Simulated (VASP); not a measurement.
# Zn15Se17 (a cell with a defect) in VASP: notebook

The runs below take Zn15Se17 (a cell with a defect) through single point, relaxation of the atoms, with PBE.

All numbers are computed with VASP 6.6.1; they aren't measurements. Logs are shortened: lines on timing, memory, paths and dates and some standing lists are left out, and cuts for length are marked.

## Step 1: The cell of the first run

The cell holds a defect, 32 atoms: a = 9.928 Å, b = 9.928 Å, c = 9.928 Å, α = 109.47°, β = 109.47°, γ = 109.47°.

## Step 2: Single point, PBE

INCAR reads:

```
SYSTEM = Zn15Se17
ALGO = Normal ; EDIFF = 1E-7
ENCUT = 520 ; GGA = PE
ISIF = 2 ; ISMEAR = 0
LASPH = .TRUE. ; LCHARG = .FALSE.
LREAL = Auto ; LUSENCCL = .FALSE.
LWAVE = .FALSE. ; NBANDS = 163
NELECT = 280.0 ; NELM = 80
PREC = Accurate ; SIGMA = 0.01
```

KPOINTS reads:

```
Automatic mesh
0
Gamma
  2 2 2
  0.5 0.5 0.5
```

POSCAR reads:

```
Zn15Se17
1.0
    5.7317611761      5.7317611761     -5.7317611761
   -5.7317611761      5.7317611761      5.7317611761
    5.7317611761     -5.7317611761      5.7317611761
Se Zn
17 15
Direct
    0.4994509246      0.4996712480      0.0003158364
    0.4995216979      0.7621310164      1.0003415415
    0.2496792574      0.7511324107      0.2510667698
   -0.0000826347      0.7499215214      0.5007858565
    0.4994620708      0.9997761359      0.7497496526
    0.7501952994      0.7511261369      0.7504890028
    0.2488754639      0.9997335144      1.0003517127
    0.0000296790      0.0009558130      0.2501885971
    0.4994883729      0.2495421471      0.4999139170
    0.7492866187      0.0009221173      0.5008439928
    0.2368546903      0.2377224548      0.7377689189
   -0.0010233800      0.2494735145      0.0003498731
    0.4994291656      0.5002878251      0.2628422296
    0.7501035395      0.2503982911      0.2510131138
    0.2488082516      0.5004326392      0.4998448371
   -0.0010360267      0.5004148625      0.7497205143
    0.7620219234      0.5003393903      0.0003790951
    0.2390234542      0.5003654955      0.2489142995
   -0.0005914474      0.5001021042      0.5003174988
    0.4995196429      0.7489847370      0.7402551040
    0.7480903126      0.5004233179      0.7399921964
    0.2394712872      0.7489738649      0.0003747304
    0.0085196604      0.7608144207      0.2607788692
    0.4994924504      0.0002291399      0.5004917516
    0.7598396731      0.7607434557      0.5092701299
    0.2506307784     -0.0087774254      0.7515319765
   -0.0003839634      0.0001983861      0.0003585001
    0.4994608705      0.2400600097      0.2491393185
    0.7596035707      0.0090746612      0.2604432224
    0.2508800182      0.2518029591      0.4913859690
   -0.0095518763      0.2517393924      0.7517499909
    0.7482437374      0.2400567619      0.0003856021
```

Potentials or basis: VASP PAW PBE potentials, release 64 (Se, Zn).

Run with:

```sh
$ cat potpaw_PBE.64/Se/POTCAR potpaw_PBE.64/Zn/POTCAR > POTCAR
$ mpirun -np 1 vasp_std > vasp.out
```

OUTCAR:

```text
SYSTEM = Zn15Se17
   EDIFF = 1E-7
   ENCUT = 520
   GGA = PE
   ISIF = 2
   ISMEAR = 0
   LASPH = .TRUE.
   LREAL = Auto
   NELECT = 280.0
   NELM = 80
   PREC = Accurate

 ion  position               nearest neighbor table
   1  0.499  0.500  0.000-  17 2.60  13 2.60  11 2.60   2 2.61
   2  0.500  0.762  0.000-  22 2.54  20 2.54  29 2.54   1 2.61
   3  0.250  0.751  0.251-  18 2.45  22 2.45  23 2.46  24 2.48
   4  1.000  0.750  0.501-  23 2.45  25 2.45  26 2.46  19 2.48
   5  0.499  1.000  0.750-  32 2.45  26 2.45  20 2.46  24 2.48
   6  0.750  0.751  0.750-  21 2.45  20 2.45  25 2.46  27 2.48
[... 24 lines left out ...]
  31  0.990  0.252  0.752-  16 2.45  12 2.45  10 2.46  11 2.54
  32  0.748  0.240  0.000-  14 2.45   5 2.45  12 2.46  17 2.54

  LATTYP: Found a body centered cubic cell.
 ALAT       =    11.4635223522

  Lattice vectors:

 A1 = (   5.7317611761,   5.7317611761,  -5.7317611761)
 A2 = (  -5.7317611761,   5.7317611761,   5.7317611761)
 A3 = (   5.7317611761,  -5.7317611761,   5.7317611761)

Analysis of symmetry for initial positions (statically):
=====================================================================
 Subroutine PRICEL returns:
 Original cell was already a primitive cell.

 Routine SETGRP: Setting up the symmetry group for a
 body centered cubic supercell.

 Subroutine GETGRP returns: Found  1 space group operations
 (whereof  1 operations were pure point group operations)
 out of a pool of 48 trial point group operations.

The static configuration has the point symmetry C_1 .

Analysis of symmetry for dynamics (positions and initial velocities):
=====================================================================
 Subroutine PRICEL returns:
 Original cell was already a primitive cell.

 Routine SETGRP: Setting up the symmetry group for a
 body centered cubic supercell.

 Subroutine GETGRP returns: Found  1 space group operations
 (whereof  1 operations were pure point group operations)
 out of a pool of 48 trial point group operations.

The dynamic configuration has the point symmetry C_1 .

 Subroutine INISYM returns: Found  1 space group operations
 (whereof  1 operations are pure point group operations),
 and found     1 'primitive' translations

----------------------------------------------------------------------------------------

                                     Primitive cell

  volume of cell :     753.2242
[... 133 lines left out ...]
   NFREE  =      0    steps in history (QN), initial steepest desc. (CG)
   ISIF   =      2    stress and relaxation
   ISYM   =      2    0-nonsym 1-usesym 2-fastsym
   POTIM  = 0.5000    time-step for ionic-motion
   TEBEG  =    0.0;   TEEND  =   0.0 temperature during run
   PSTRESS=    0.0 pullay stress
   NELECT =     280.0000    total number of electrons
   NUPDOWN=      -1.0000    fix difference up-down
   EMIN   =  10.00;   EMAX   =-10.00  energy-range for DOS
   EFERMI =   0.00;   METHOD = LEGACY
   ISMEAR =     0;   SIGMA  =   0.01  broadening in eV -4-tet -1-fermi 0-gaus
   EFERMI_NEDOS =   21; number of points for ismear=-14 and -15
   IALGO  =     38    algorithm
   IMIX   =      4    mixing-type and parameters
     AMIX     =   0.40;   BMIX     =  1.00
     AMIX_MAG =   1.60;   BMIX_MAG =  1.00
  volume/ion in A,a.u.               =      23.54       158.84
  Fermi-wavevector in a.u.,A,eV,Ry     =   1.177116  2.224428 18.852275  1.385603
  Thomas-Fermi vector in A             =   2.313469
   LORBIT       =      0    0 simple, 1 ext, 2 COOP (PROOUT), +10 PAW based schemes
   GGA     = PE    functional components
   LHFCALC =     F    Hartree Fock is set to
   AEXX    =    0.0000 exact exchange contribution
   IVDW    =     0    specifies the selected vdW correction
   LEPSILON=     F    determine dielectric tensor
   LRPA    =     F    only Hartree local field effects (RPA)
 non-spin polarized calculation
 Gauss-broadening in eV      SIGMA  =   0.01
  energy-cutoff  :      520.00
  volume of cell :      753.22
 maximum number of plane-waves:     20329
 NGX is ok and might be reduce to    80

 number of electron     279.9999969 magnetization

 Free energy of the ion-electron system (eV)
  ---------------------------------------------------
  ext. energy  EPLUGINS =         0.00000000
  ---------------------------------------------------
  free energy    TOTEN  =       -99.79627694 eV

  energy without entropy =      -99.79627694  energy(sigma->0) =      -99.79627694

 E-fermi :   1.2148     XC(G=0):  -9.1285

 val. band max:        1.1505662194   @ k =   0.2500   0.2500  -0.2500
 cond. band min:       2.4391227564   @ k =  -0.2500   0.2500   0.2500
 fundamental gap:      1.2885565370
 Fermi energy:         1.2148040615

 k-point     1 :       0.2500    0.2500    0.2500
  band No.  band energies     occupation
      1     -13.3993      2.00000
      2     -11.3624      2.00000
      3     -11.3619      2.00000
      4     -11.3618      2.00000
      5     -11.0188      2.00000
      6     -11.0181      2.00000
[... 609 lines left out ...]
    151       5.4522      0.00000
    152       5.4527      0.00000
 [bands above 152 left out]

------------------------ aborting loop because EDIFF is reached ----------------------------------------

  FORCE on cell =-STRESS in cart. coord.  units (eV):
  Direction    XX          YY          ZZ          XY          YZ          ZX
  --------------------------------------------------------------------------------------
  -------------------------------------------------------------------------------------
  Total       -9.2753189     -9.3004176     -9.3114441      0.0066174      0.0240967      0.0227151
  in kB      -19.7294592    -19.7828466    -19.8063008      0.0140759      0.0512558      0.0483172
  external PRESSURE =     -19.7728689 kB  Pullay stress =       0.0000000 kB

 VOLUME and BASIS-vectors are now :
 -----------------------------------------------------------------------------
  energy-cutoff  :      520.00
  volume of cell :      753.22
      direct lattice vectors                 reciprocal lattice vectors
     5.731761176  5.731761176 -5.731761176     0.087233223  0.087233223  0.000000000
    -5.731761176  5.731761176  5.731761176     0.000000000  0.087233223  0.087233223
     5.731761176 -5.731761176  5.731761176     0.087233223  0.000000000  0.087233223

 POSITION                                       TOTAL-FORCE (eV/Angst)
 -----------------------------------------------------------------------------------
      0.00055      5.72492      0.00307        -0.001978     -0.004085      0.007004
     -1.50326      7.22953      1.50717         0.004770     -0.010049      0.001331
     -1.43515      4.29736      4.31326         0.005456      0.004423      0.011138
      4.30330      7.15927      1.43747         0.009870     -0.014674     -0.000337
      1.42971      4.29589      7.16507        -0.004665      0.004423     -0.005938
      4.29629      4.30359      4.30696         0.005666      0.010122      0.012700
[... 24 lines left out ...]
      8.54295      2.81107      0.07475         0.005813      0.007314     -0.007124
      2.91502      5.66249     -2.91060        -0.001453      0.001976     -0.002604
 -----------------------------------------------------------------------------------
    total drift:                               -0.059341     -0.105021      0.190208

  FREE ENERGIE OF THE ION-ELECTRON SYSTEM (eV)
  ---------------------------------------------------
  free  energy   TOTEN  =       -99.7962769361 eV

  energy  without entropy=      -99.7962769361  energy(sigma->0) =      -99.79627694
```

OSZICAR:

```text
N       E                     dE             d eps       ncg     rms          rms(c)
DAV:   1     0.255407888424E+04    0.25541E+04   -0.12090E+05  1304   0.192E+03
DAV:   2     0.370184277157E+03   -0.21839E+04   -0.21245E+04  1304   0.472E+02
DAV:   3    -0.683034558927E+02   -0.43849E+03   -0.42359E+03  1436   0.185E+02
[... 10 lines left out ...]
DAV:  14    -0.997962676524E+02   -0.64177E-05   -0.10626E-04  1512   0.794E-02    0.178E-02
DAV:  15    -0.997962739710E+02   -0.63186E-05   -0.59698E-05  1656   0.302E-02    0.814E-03
DAV:  16    -0.997962754998E+02   -0.15288E-05   -0.11744E-05  1432   0.266E-02    0.556E-03
DAV:  17    -0.997962765990E+02   -0.10992E-05   -0.20238E-06  1552   0.121E-02    0.252E-03
DAV:  18    -0.997962769604E+02   -0.36140E-06   -0.10334E-06  1416   0.559E-03    0.133E-03
DAV:  19    -0.997962769361E+02    0.24280E-07   -0.25282E-07  1024   0.424E-03
   1 F= -.99796277E+02 E0= -.99796277E+02  d E =-.480801E-20
```

stdout:

```text
Offloading initialized ...    1 GPUs detected
 POSCAR found type information on POSCAR SeZn
 POSCAR found :  2 types and      32 ions
 scaLAPACK will be used selectively (only on CPU)
 LDA part: xc-table for (Slater+PW92), standard interpolation
 POSCAR, INCAR and KPOINTS ok, starting setup
 FFT: planning ... GRIDC
 FFT: planning ... GRID_SOFT
 FFT: planning ... GRID
 WAVECAR not read
 entering main loop
 the old and the new charge density differ
 old charge density:   282.00000 new  280.00000
    0.188E+01
```

Run time: 2.6 min. Hardware: 1 × NVIDIA H100 80GB with 1 thread of AMD EPYC 7R13 (Zen 3), shared host; peak memory 1.9 GiB.

What came out:

* Free energy: -99.7963 eV
* Largest force: 0.018 eV/Å

Forces on the atoms (eV/Å):
```
Se  -0.002 -0.004  0.007
Se   0.005 -0.010  0.001
Se   0.005  0.004  0.011
Se   0.010 -0.015  0.000
Se  -0.005  0.004 -0.006
Se   0.006  0.010  0.013
Se  -0.008 -0.009  0.010
Se  -0.011  0.012  0.002
Se   0.004 -0.010 -0.007
Se  -0.007 -0.008  0.011
Se  -0.001  0.000  0.012
Se   0.005 -0.012 -0.001
Se  -0.009  0.000  0.006
Se   0.009  0.003  0.014
Se  -0.013 -0.008  0.009
Se  -0.011  0.006 -0.002
Se  -0.008 -0.007  0.011
Zn   0.005  0.007 -0.010
Zn   0.001  0.003 -0.005
Zn   0.003  0.002 -0.007
Zn   0.004  0.000 -0.003
Zn   0.004  0.001 -0.008
Zn  -0.002 -0.001 -0.008
Zn   0.000  0.004 -0.005
Zn  -0.002  0.001 -0.009
Zn   0.004  0.007 -0.002
Zn   0.001  0.003 -0.005
Zn  -0.001  0.007 -0.008
Zn   0.003  0.001 -0.007
Zn   0.006  0.002 -0.003
Zn   0.006  0.007 -0.007
Zn  -0.001  0.002 -0.003
```

Levels at points of the mesh, in eV from the Fermi level:
| k point | band 138 | band 139 | band 140 | band 141 | band 142 | band 143 |
| --- | --- | --- | --- | --- | --- | --- |
| (0.25, 0.25, 0.25) | -0.17 | -0.17 | -0.17 | 1.26 | 1.28 | 1.28 |

Caveat: the cell carries a net charge on a neutralising background, which shifts energy and pressure; the cell is charged against a uniform background, so pressure and absolute levels hang on convention.

## Step 3: Relaxation of the atoms, PBE

INCAR reads:

```
ALGO = Normal ; EDIFF = 1E-6
EDIFFG = -0.025 ; ENCUT = 520
GGA = PE ; IBRION = 2
ISIF = 2 ; ISMEAR = 0
LASPH = T ; LCHARG = F
LREAL = Auto ; LUSENCCL = F
LWAVE = F ; NELM = 100
NSW = 65 ; PREC = Accurate
SIGMA = 0.01
```

KPOINTS is that of step 2.

POSCAR reads:

```
Zn15Se17
1.0
    5.7317611761      5.7317611761     -5.7317611761
   -5.7317611761      5.7317611761      5.7317611761
    5.7317611761     -5.7317611761      5.7317611761
Se Zn
17 15
Direct
    0.4989627100      0.4968549693      0.0074017135
    0.5030591599      0.7501292308      1.0039592151
    0.2500000000      0.7500000000      0.2500000000
    0.0000000000      0.7500000000      0.5000000000
    0.5000000000      1.0000000000      0.7500000000
    0.7500000000      0.7500000000      0.7500000000
    0.2500000000      1.0000000000      1.0000000000
    0.0000000000      0.0000000000      0.2500000000
    0.5000000000      0.2500000000      0.5000000000
    0.7500000000      0.0000000000      0.5000000000
    0.2363238978      0.2456740700      0.7473317095
    0.0000000000      0.2500000000      0.0000000000
    0.4976448425      0.4996449219      0.2455827774
    0.7500000000      0.2500000000      0.2500000000
    0.2500000000      0.5000000000      0.5000000000
    0.0000000000      0.5000000000      0.7500000000
    0.7535800664      0.5131795074      0.0028212223
    0.2500000000      0.5000000000      0.2500000000
    0.0000000000      0.5000000000      0.5000000000
    0.5000000000      0.7500000000      0.7500000000
    0.7500000000      0.5000000000      0.7500000000
    0.2500000000      0.7500000000      0.0000000000
    0.0000000000      0.7500000000      0.2500000000
    0.5000000000      0.0000000000      0.5000000000
    0.7500000000      0.7500000000      0.5000000000
    0.2500000000      0.0000000000      0.7500000000
    0.0000000000      0.0000000000      0.0000000000
    0.5000000000      0.2500000000      0.2500000000
    0.7500000000      0.0000000000      0.2500000000
    0.2500000000      0.2500000000      0.5000000000
    0.0000000000      0.2500000000      0.7500000000
    0.7500000000      0.2500000000      0.0000000000
```

Potentials or basis: VASP PAW PBE potentials, release 64 (Se, Zn).

Run with:

```sh
$ cat potpaw_PBE.64/Se/POTCAR potpaw_PBE.64/Zn/POTCAR > POTCAR
$ mpirun -np 1 vasp_std > vasp.out
```

Wall time 38 min (1 × NVIDIA H100 80GB with 1 thread of AMD EPYC 7R13 (Zen 3), shared host); peak memory 1.9 GiB.

Results (log left out):

* Free energy: -95.9255 eV
* Energy gained by relaxing: 69.5 meV/atom
* Ionic steps: 24
* Pressure after relaxing: 1.3 GPa
* Largest force after relaxing: 0.015 eV/Å
* Band gap on the k mesh: 1.35 eV

Forces in eV/Å, atoms in the order of the input:
```
Se   0.000  0.003 -0.002
Se  -0.007  0.001  0.013
Se   0.002  0.004  0.006
Se   0.000 -0.002  0.001
Se   0.002 -0.001  0.001
Se  -0.002  0.002 -0.001
Se   0.001  0.004  0.004
Se   0.002 -0.001 -0.001
Se   0.003 -0.004 -0.002
Se  -0.001 -0.001  0.004
Se  -0.005  0.005 -0.002
Se   0.009  0.005 -0.006
Se  -0.008  0.009  0.002
Se  -0.001 -0.005 -0.005
Se  -0.004  0.001 -0.002
Se  -0.003 -0.001 -0.002
Se   0.002  0.000 -0.003
Zn   0.007  0.001  0.004
Zn   0.000  0.002 -0.001
Zn   0.000 -0.006 -0.003
Zn   0.003  0.000 -0.003
Zn   0.005 -0.005  0.002
Zn   0.000 -0.003 -0.001
Zn  -0.002  0.001  0.004
Zn   0.003 -0.002  0.009
Zn   0.002  0.002 -0.002
Zn  -0.003 -0.003  0.000
Zn  -0.004  0.004 -0.005
Zn   0.003 -0.008  0.005
Zn  -0.007 -0.001 -0.003
Zn   0.001  0.002 -0.005
Zn   0.004 -0.004 -0.005
```

Stress tensor (GPa, compression positive):
```
 1.34 -0.30 -0.29
-0.30  1.36  0.29
-0.29  0.29  1.33
```

The path:
| step | energy change (eV) | largest force (eV/Å) | pressure (GPa) |
| --- | --- | --- | --- |
| 1 | 0.0000 | 2.3989 | 2.09 |
| 2 | -0.7415 | 1.7177 | 1.82 |
| 3 | -1.2285 | 1.5228 | 1.68 |
| 4 | -1.2329 | 1.4817 | 1.68 |
| 5 | -1.5248 | 1.5966 | 1.63 |
| 6 | -1.6861 | 1.4870 | 1.65 |
| 7 | -1.6954 | 1.4750 | 1.68 |
| 8 | -1.9032 | 0.7272 | 1.61 |
| 9 | -1.9267 | 0.6436 | 1.61 |
| 10 | -2.0269 | 0.6125 | 1.58 |
| 11 | -2.0637 | 0.6338 | 1.60 |
| 12 | -2.1318 | 0.3578 | 1.54 |
| 13 | -2.1504 | 0.4159 | 1.49 |
| 14 | -2.1953 | 0.1272 | 1.40 |
| 15 | -2.1968 | 0.1517 | 1.39 |
| 16 | -2.2112 | 0.0944 | 1.39 |
| 17 | -2.2126 | 0.1012 | 1.39 |
| 18 | -2.2182 | 0.0385 | 1.36 |
| 19 | -2.2182 | 0.0444 | 1.36 |
| 20 | -2.2201 | 0.0288 | 1.35 |
| 21 | -2.2204 | 0.0462 | 1.34 |
| 22 | -2.2217 | 0.0296 | 1.34 |
| 23 | -2.2221 | 0.0311 | 1.34 |
| 24 | -2.2227 | 0.0150 | 1.34 |

Final structure:
```cif
data_structure
_symmetry_space_group_name_H-M 'P 1'
_symmetry_Int_Tables_number 1
_cell_length_a 9.9277
_cell_length_b 9.9277
_cell_length_c 9.9277
_cell_angle_alpha 109.471
_cell_angle_beta 109.471
_cell_angle_gamma 109.471
_cell_volume 753.22
loop_
_atom_site_label
_atom_site_type_symbol
_atom_site_fract_x
_atom_site_fract_y
_atom_site_fract_z
_atom_site_occupancy
Se1 Se 0.49926 0.41730 0.00131 1
Se2 Se 0.50045 0.75270 0.99961 1
Se3 Se 0.25031 0.75484 0.24701 1
Se4 Se 0.99612 0.74635 0.49617 1
Se5 Se 0.49943 0.00521 0.74919 1
Se6 Se 0.74753 0.75566 0.75064 1
Se7 Se 0.24886 0.00437 0.00008 1
Se8 Se 0.99750 0.00551 0.25032 1
Se9 Se 0.49991 0.24999 0.50429 1
Se10 Se 0.74912 0.00437 0.49637 1
Se11 Se 0.22428 0.22743 0.72601 1
Se12 Se 0.00232 0.24976 0.99999 1
Se13 Se 0.49892 0.50151 0.27629 1
Se14 Se 0.75036 0.25582 0.25098 1
Se15 Se 0.25240 0.50812 0.50372 1
Se16 Se 0.00272 0.50781 0.75282 1
Se17 Se 0.77458 0.50321 0.00038 1
Zn1 Zn 0.24087 0.50532 0.25013 1
Zn2 Zn 0.99941 0.49907 0.50008 1
Zn3 Zn 0.50032 0.76149 0.76107 1
Zn4 Zn 0.74996 0.50634 0.74253 1
Zn5 Zn 0.26142 0.76026 0.99961 1
Zn6 Zn 0.00832 0.76416 0.25788 1
Zn7 Zn 0.49971 0.99872 0.50001 1
Zn8 Zn 0.75741 0.76334 0.50754 1
Zn9 Zn 0.24568 0.99265 0.74646 1
Zn10 Zn 0.00028 0.99959 0.00049 1
Zn11 Zn 0.49943 0.24566 0.25410 1
Zn12 Zn 0.73910 0.99975 0.23844 1
Zn13 Zn 0.25026 0.25647 0.49359 1
Zn14 Zn 0.99071 0.25541 0.74985 1
Zn15 Zn 0.75263 0.24730 0.00015 1
```

Levels at points of the mesh, in eV from the valence-band top:
```csv
k point,band 139,band 140,band 141,band 142,band 143,band 144
"(0.25, 0.25, 0.25)",-0.83,-0.61,-0.12,1.35,1.37,2.32
```
